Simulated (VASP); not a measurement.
# Ti8CO16 (a cell with a defect) in VASP: a series of runs, part 3 of 3

VASP 6.6.1. Earlier steps stand in the parts before.

## (4) Single point, PBE

File INCAR:

```
SYSTEM = Ti8CO16
PREC = Accurate
ENCUT = 520
EDIFF = 1E-6
ISMEAR = -1
SIGMA = 0.01
LREAL = .False.
LASPH = .True.
NELM = 120
ALGO = Normal
ISIF = 2
LWAVE = .False.
LCHARG = .False.
GGA = PE
NBANDS = 116
GGA_COMPAT = .False.
```

File KPOINTS:

```
regular mesh
0
Gamma
  1 1 1
  0 0 0
```

File POSCAR:

```
Ti8CO16
1.0
    4.6433106200      4.6433106200      0.0000000000
   -4.6433106200      4.6433106200      0.0000000000
    0.0000000000      0.0000000000      5.9277319500
Ti O C
8 16 1
Direct
   -0.0222715016      0.5197811858     -0.0253623142
    0.5399596764      0.0435453315     -0.0529089376
   -0.0286195585      0.0294166191      0.2206906471
    0.4721199333      0.5204634576      0.2621557474
   -0.0195413375      0.4971578877      0.4730600209
    0.4969713829     -0.0378599483      0.4798911327
    0.0224612369     -0.0108925515      0.7217006498
    0.4822311457      0.4641029163      0.7350676510
    0.1802325040      0.4580853348      0.2758770157
    0.6905360770     -0.0107682867      0.2548865254
   -0.0476924802      0.2141732659      0.0124231326
    0.4760859613      0.7476200246     -0.0006682151
   -0.0056140978      0.8068949736      0.0227270735
    0.5222979246      0.3177169526      0.0268738535
    0.2856149650     -0.0300778930      0.2221929080
    0.7761463307      0.5388906116      0.2856358915
    0.1939125063      0.4791286179      0.7988709746
    0.7130603078     -0.0201807520      0.7258671675
   -0.0154429686      0.1915126023      0.5152297752
    0.4625496065      0.6924274000      0.5685815466
    0.0360849217      0.7851101936      0.5297516869
    0.4900174006      0.2912923797      0.4992346187
    0.3064607597      0.0407077009      0.7750294782
    0.7820413703      0.5140823424      0.7639119039
    0.3698071571      0.7871173822      0.1903162980
```

Potentials or basis: VASP PAW PBE potentials, release 64 (Ti_sv, O, C).

Started as:

```
$ cat potpaw_PBE.64/Ti_sv/POTCAR potpaw_PBE.64/O/POTCAR potpaw_PBE.64/C/POTCAR > POTCAR
$ mpirun -np 1 vasp_gam > vasp.out
```

OUTCAR:

```text
SYSTEM = Ti8CO16
   PREC = Accurate
   ENCUT = 520
   EDIFF = 1E-6
   ISMEAR = -1
   LREAL = .False.
   LASPH = .True.
   NELM = 120
   ISIF = 2
   GGA = PE

 ion  position               nearest neighbor table
   1  0.978  0.520  0.975-  17 1.78  24 1.79  13 1.91  11 2.03   9 2.26  16 2.27
   2  0.540  0.044  0.947-  18 1.79  23 1.84  14 1.87  12 2.01  10 2.11  15 2.38  25 2.48   6 2.83

   3  0.971  0.029  0.221-  11 1.74  10 1.87  13 1.88  19 2.05  15 2.10
   4  0.472  0.520  0.262-  25 1.92  14 1.96   9 1.96  16 2.00  22 2.06  20 2.14  12 2.16   8 2.83

   5  0.980  0.497  0.473-  16 1.76   9 1.78  21 1.95  19 2.02  24 2.16  17 2.39
   6  0.497  0.962  0.480-  10 1.85  20 1.86  18 2.04  15 2.06  22 2.16  23 2.21  25 2.23   2 2.83

   7  0.022  0.989  0.722-  21 1.76  19 1.82  23 1.92  18 2.03  13 2.16  11 2.32
   8  0.482  0.464  0.735-  20 1.80  22 1.80  17 1.93  14 2.00  24 2.00  12 2.43   4 2.83
   9  0.180  0.458  0.276-   5 1.78   4 1.96   1 2.26
  10  0.691  0.989  0.255-   6 1.85   3 1.87   2 2.11
  11  0.952  0.214  0.012-   3 1.74   1 2.03   7 2.32
  12  0.476  0.748  0.999-  25 1.35   2 2.01   4 2.16   8 2.43
  13  0.994  0.807  0.023-   3 1.88   1 1.91   7 2.16
  14  0.522  0.318  0.027-   2 1.87   4 1.96   8 2.00
  15  0.286  0.970  0.222-  25 1.34   6 2.06   3 2.10   2 2.38
  16  0.776  0.539  0.286-   5 1.76   4 2.00   1 2.27
  17  0.194  0.479  0.799-   1 1.78   8 1.93   5 2.39
  18  0.713  0.980  0.726-   2 1.79   7 2.03   6 2.04
  19  0.985  0.192  0.515-   7 1.82   5 2.02   3 2.05
  20  0.463  0.692  0.569-   8 1.80   6 1.86   4 2.14
  21  0.036  0.785  0.530-   7 1.76   5 1.95
  22  0.490  0.291  0.499-   8 1.80   4 2.06   6 2.16
  23  0.306  0.041  0.775-   2 1.84   7 1.92   6 2.21
  24  0.782  0.514  0.764-   1 1.79   8 2.00   5 2.16
  25  0.370  0.787  0.190-  15 1.34  12 1.35   4 1.92   6 2.23   2 2.48

  LATTYP: Found a simple tetragonal cell.
 ALAT       =     6.5666328531
 C/A-ratio  =     0.9027049452

  Lattice vectors:

 A1 = (   4.6433106200,   4.6433106200,   0.0000000000)
 A2 = (  -4.6433106200,   4.6433106200,   0.0000000000)
 A3 = (   0.0000000000,   0.0000000000,   5.9277319500)

Analysis of symmetry for initial positions (statically):
=====================================================================
 Subroutine PRICEL returns:
 Original cell was already a primitive cell.

 Routine SETGRP: Setting up the symmetry group for a
 simple tetragonal supercell.

 Subroutine GETGRP returns: Found  1 space group operations
 (whereof  1 operations were pure point group operations)
 out of a pool of 16 trial point group operations.

The static configuration has the point symmetry C_1 .

Analysis of symmetry for dynamics (positions and initial velocities):
=====================================================================
 Subroutine PRICEL returns:
 Original cell was already a primitive cell.

 Routine SETGRP: Setting up the symmetry group for a
 simple tetragonal supercell.

 Subroutine GETGRP returns: Found  1 space group operations
 (whereof  1 operations were pure point group operations)
 out of a pool of 16 trial point group operations.

The dynamic configuration has the point symmetry C_1 .

 Subroutine INISYM returns: Found  1 space group operations
 (whereof  1 operations are pure point group operations),
 and found     1 'primitive' translations

[... 95 lines left out ...]
 Following reciprocal coordinates:
            Coordinates               Weight
  0.000000  0.000000  0.000000      1.000000
   k-points           NKPTS =      1   k-points in BZ     NKDIM =      1   number of bands    NBANDS=    116
   number of dos      NEDOS =    301   number of ions     NIONS =     25
   total plane-waves  NPLWV = 120000
   dimension x,y,z NGX =    50 NGY =   50 NGZ =   48
   dimension x,y,z NGXF=   100 NGYF=  100 NGZF=   96
   ions per type =               8  16   1
   NGX,Y,Z   is equivalent  to a cutoff of  12.66, 12.66, 13.46 a.u.
   NGXF,Y,Z  is equivalent  to a cutoff of  25.32, 25.32, 26.92 a.u.
 SYSTEM =  Ti8CO16
   PREC   = accura    normal or accurate (medium, high low for compatibility)
   ISTART =      0    job   : 0-new  1-cont  2-samecut
   ICHARG =      2    charge: 1-file 2-atom 10-const
   ISPIN  =      1    spin polarized calculation?
   LNONCOLLINEAR =      F non collinear calculations
   LSORBIT =      F    spin-orbit coupling
   LASPH  =      T    aspherical Exc in radial PAW
   ENCUT  =  520.0 eV  38.22 Ry    6.18 a.u.  12.21 12.21 11.02*2*pi/ulx,y,z
   NELM   =    120;   NELMIN=  2; NELMDL= -5     # of ELM steps
   EDIFF  = 0.1E-05   stopping-criterion for ELM
   LREAL  =      F    real-space projection
   EDIFFG = 0.1E-04   stopping-criterion for IOM
   NSW    =      0    number of steps for IOM
   IBRION =     -1    ionic relax: 0-MD 1-quasi-New 2-CG
   NFREE  =      0    steps in history (QN), initial steepest desc. (CG)
   ISIF   =      2    stress and relaxation
   ISYM   =      2    0-nonsym 1-usesym 2-fastsym
   POTIM  = 0.5000    time-step for ionic-motion
   TEBEG  =    0.0;   TEEND  =   0.0 temperature during run
   PSTRESS=    0.0 pullay stress
   NELECT =     196.0000    total number of electrons
   NUPDOWN=      -1.0000    fix difference up-down
   EMIN   =  10.00;   EMAX   =-10.00  energy-range for DOS
   EFERMI =   0.00;   METHOD = LEGACY
   ISMEAR =    -1;   SIGMA  =   0.01  broadening in eV -4-tet -1-fermi 0-gaus
   EFERMI_NEDOS =   21; number of points for ismear=-14 and -15
   IALGO  =     38    algorithm
   IMIX   =      4    mixing-type and parameters
     AMIX     =   0.40;   BMIX     =  1.00
     AMIX_MAG =   1.60;   BMIX_MAG =  1.00
  volume/ion in A,a.u.               =      10.22        69.00
  Fermi-wavevector in a.u.,A,eV,Ry     =   1.498427  2.831616 30.548925  2.245283
  Thomas-Fermi vector in A             =   2.610187
   LORBIT       =      0    0 simple, 1 ext, 2 COOP (PROOUT), +10 PAW based schemes
   GGA     = PE    functional components
   LHFCALC =     F    Hartree Fock is set to
   AEXX    =    0.0000 exact exchange contribution
   IVDW    =     0    specifies the selected vdW correction
   LEPSILON=     F    determine dielectric tensor
   LRPA    =     F    only Hartree local field effects (RPA)
 non-spin polarized calculation
  energy-cutoff  :      520.00
  volume of cell :      255.61
 maximum number of plane-waves:      3432
 NGX is ok and might be reduce to    50

 number of electron     195.9999999 magnetization

 Free energy of the ion-electron system (eV)
  ---------------------------------------------------
  ext. energy  EPLUGINS =         0.00000000
  ---------------------------------------------------
  free energy    TOTEN  =      -217.28577640 eV

  energy without entropy =     -217.28577640  energy(sigma->0) =     -217.28577640

 E-fermi :   7.0550     XC(G=0): -11.4167

 val. band max:        6.7356957848   @ k =   0.0000   0.0000   0.0000
 cond. band min:       7.4632220197   @ k =   0.0000   0.0000   0.0000
 fundamental gap:      0.7275262349
 Fermi energy:         7.0549887292

 k-point     1 :       0.0000    0.0000    0.0000
  band No.  band energies     occupation
      1     -51.4938      2.00000
      2     -51.4191      2.00000
      3     -51.4060      2.00000
      4     -51.3835      2.00000
      5     -51.3532      2.00000
      6     -51.3050      2.00000
[... 102 lines left out ...]
    109       8.4974      0.00000
    110       8.6080      0.00000
 [bands above 110 left out]

------------------------ aborting loop because EDIFF is reached ----------------------------------------

  FORCE on cell =-STRESS in cart. coord.  units (eV):
  Direction    XX          YY          ZZ          XY          YZ          ZX
  --------------------------------------------------------------------------------------
  -------------------------------------------------------------------------------------
  Total       10.6467664     20.1034506     25.4902273      1.6566868     -7.9431301      4.9649582
  in kB       66.7350949    126.0106238    159.7755291     10.3842936    -49.7884071     31.1209002
  external PRESSURE =     117.5070826 kB  Pullay stress =       0.0000000 kB

 VOLUME and BASIS-vectors are now :
 -----------------------------------------------------------------------------
  energy-cutoff  :      520.00
  volume of cell :      255.61
      direct lattice vectors                 reciprocal lattice vectors
     4.643310620  4.643310620  0.000000000     0.107681790  0.107681790  0.000000000
    -4.643310620  4.643310620  0.000000000    -0.107681790  0.107681790  0.000000000
     0.000000000  0.000000000  5.927731950     0.000000000  0.000000000  0.168698586

 POSITION                                       TOTAL-FORCE (eV/Angst)
 -----------------------------------------------------------------------------------
      2.12639      6.95340      5.77739        -0.002453     -0.000144      0.088181
      2.30501      2.70940      5.61410         0.045656     -0.089492      0.065380
      4.37383      4.64701      1.30819         0.101104     -0.004509      0.058761
     -0.22447      4.60887      1.55399         0.081420      0.009694     -0.060894
      2.24412      6.86103      2.80417         0.023772      0.008889      0.115401
     -2.15992      6.77511      2.84467        -0.082446      0.067340      0.015963
[... 17 lines left out ...]
      1.24422      6.01831      4.52826         0.018916     -0.097136     -0.056670
     -1.93770      5.37196      1.12814         0.140732     -0.030624      0.348066
 -----------------------------------------------------------------------------------
    total drift:                                0.001747      0.000650      0.001358

  FREE ENERGIE OF THE ION-ELECTRON SYSTEM (eV)
  ---------------------------------------------------
  free  energy   TOTEN  =      -217.2857764023 eV

  energy  without entropy=     -217.2857764023  energy(sigma->0) =     -217.28577640
```

Run time: 2.1 min. Hardware: 1 thread of Intel Xeon (Emerald Rapids), shared host; peak memory 0.31 GiB.

What came out:

```
Free energy   : -217.2858 eV
Pressure      : 11.8 GPa
Largest force : 0.377 eV/Å
```

Forces in eV/Å, atoms in the order of the input:
```
Ti  -0.002  0.000  0.088
Ti   0.046 -0.089  0.065
Ti   0.101 -0.005  0.059
Ti   0.081  0.010 -0.061
Ti   0.024  0.009  0.115
Ti  -0.082  0.067  0.016
Ti  -0.079  0.022  0.085
Ti   0.017  0.012  0.101
O   -0.021  0.090 -0.089
O   -0.072  0.051 -0.035
O   -0.009  0.119 -0.082
O    0.234  0.071 -0.239
O   -0.075 -0.067 -0.047
O   -0.059 -0.079 -0.011
O   -0.193 -0.033  0.143
O   -0.017 -0.088 -0.061
O   -0.012  0.061 -0.099
O   -0.014  0.102 -0.051
O   -0.012  0.083 -0.067
O   -0.007  0.054  0.020
O   -0.032 -0.100 -0.065
O    0.008 -0.086 -0.080
O    0.016 -0.075  0.003
O    0.019 -0.097 -0.057
C    0.141 -0.031  0.348
```

Stress tensor (GPa, compression positive):
```
 6.67  1.04  3.11
 1.04 12.60 -4.98
 3.11 -4.98 15.98
```

Caveat: the k points lie up to 1.06 Å⁻¹ apart, too coarse for converged energies, forces and pressures.

## (5) The runs side by side

| level | cell | grid for exact exchange (PRECFOCK) | share of exact exchange | pressure (GPa) | largest force (eV/Å) |
| --- | --- | --- | --- | --- | --- |
| PBE0 | as given, atomic positions A | Fast | 0.25 | 4.8 | 0.66 |
| PBE | as given, atomic positions B | - | - | 8.7 | 0.21 |
| PBE | as given, atomic positions C | - | - | 11.8 | 0.38 |

Alike in all rows: task single point; potentials or basis VASP PAW PBE potentials, release 64 (Ti_sv, O, C); no spin polarisation; k mesh 1 × 1 × 1; cutoff (eV) 520; smearing fermi-dirac 0.01 eV.

Caveats: all runs use coarse meshes; the PAW data sets were made with another functional, which shifts forces and pressure a little (at least some runs).

Total energies depend on the potentials used, so only differences within one code and one set of settings carry meaning.
